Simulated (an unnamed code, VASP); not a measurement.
**SiC4: VASP beside the unnamed code**

INCAR

```
PREC = Accurate
ENCUT = 520
EDIFF = 1E-6
ISMEAR = 0
SIGMA = 0.1
LREAL = False
LASPH = True
NELM = 150
ALGO = Normal
ISIF = 2
LWAVE = False
LCHARG = False
ISPIN = 2
MAGMOM = 0 0 1 1 1 1 1 1 1 1
LORBIT = 11
GGA = PE
NBANDS = 35
```

Contents of KPOINTS:

```
Automatic mesh
0
Gamma
  6 6 1
```

Contents of POSCAR:

```
SiC4
1.0
    2.6648805700      0.0000000000      0.0000000000
   -1.3324402900      2.3078542700      0.0000000000
    0.0000000000      0.0000000000     21.6100261100
Si C
2 8
Direct
    0.6666666700      0.3333333300      0.1500000000
    0.3333333300      0.6666666700      0.8500000000
    0.6666666700      0.3333333300      0.9500000000
    0.6666666700      0.3333333300      0.3500000000
    0.6666666700      0.3333333300      0.5500000000
    0.6666666700      0.3333333300      0.7500000000
    0.3333333300      0.6666666700      0.0500000000
    0.3333333300      0.6666666700      0.2500000000
    0.3333333300      0.6666666700      0.4500000000
    0.3333333300      0.6666666700      0.6500000000
```

Input for the unnamed code:

```yaml
crystal:
  lattice:
    - [2.66488057, 0.0, 0.0]
    - [-1.33244029, 2.30785427, 0.0]
    - [0.0, 0.0, 21.61002611]
  atoms:
    - { symbol: Si, position: [0.66666667, 0.33333333, 0.15] }
    - { symbol: Si, position: [0.33333333, 0.66666667, 0.85] }
    - { symbol: C, position: [0.66666667, 0.33333333, 0.95], spin: 1.0 }
    - { symbol: C, position: [0.66666667, 0.33333333, 0.35], spin: 1.0 }
    - { symbol: C, position: [0.66666667, 0.33333333, 0.55], spin: 1.0 }
    - { symbol: C, position: [0.66666667, 0.33333333, 0.75], spin: 1.0 }
    - { symbol: C, position: [0.33333333, 0.66666667, 0.05], spin: 1.0 }
    - { symbol: C, position: [0.33333333, 0.66666667, 0.25], spin: 1.0 }
    - { symbol: C, position: [0.33333333, 0.66666667, 0.45], spin: 1.0 }
    - { symbol: C, position: [0.33333333, 0.66666667, 0.65], spin: 1.0 }
basis:
  ecutwfc: 420
kpoints:
  mp_grid: { grid: [6, 6, 1] }
hamiltonian:
  xc: pbe
scf:
  occupations: { method: gaussian, width: 0.1 }
  lower_state_search: "off"
output:
  forces: true
  stress: true
  eigenvalues: true
  populations: true
magnetization:
  spin_polarized: true
```

Alike in both runs: task single point; functional PBE; k mesh 6 × 6 × 1; occupations gaussian, width 0.1 eV; collinear spin.

```csv
,VASP,unnamed code
version,VASP 6.6.1,unnamed code
potentials or method,"VASP PAW PBE potentials, release 64 (Si, C)","scalar-relativistic, plane waves, PAW"
plane-wave cutoff (eV),520,420
valence electrons in the cell,40,40
```

The unnamed code gave:

| Item | Value |
| --- | --- |
| gap on the k mesh at the Fermi level (eV) | none |
| pressure (GPa) | -24.3 |
| traceless stress, the component that is largest in VASP (GPa) | -1.66 |
| rms of the force components (eV/Å) | 0.088 |
| net moment per atom (μB) | 0.00 |

Which values does VASP return?

gap on the k mesh at the Fermi level (eV): none; pressure (GPa): -24.2; traceless stress, the component that is largest in VASP (GPa): -1.65; rms of the force components (eV/Å): 0.088; net moment per atom (μB): 0.00.

Atom by atom the forces differ by 0.000 eV/Å (rms over components). A gap of «none» marks a metal or a gap that the smearing closes. The functional is the same, so the differences come from potentials, cutoffs and numerics. The unnamed code's warnings: seeded moment not kept.

The k mesh is coarse, so the values compare programs but aren't converged.

How long it took:

- unnamed code: 12 s of wall time on 1 thread of an Intel Xeon at 2.7 GHz, started by `dft run input.yaml --threads 1 --pin off --max-ram 2560MiB --backend cpu --events-out ev --progress --plain --runs-dir out`.

Each run was timed once on a host shared with other jobs, which can slow it. A run may also have computed things that aren't shown. The unnamed code was a development build.
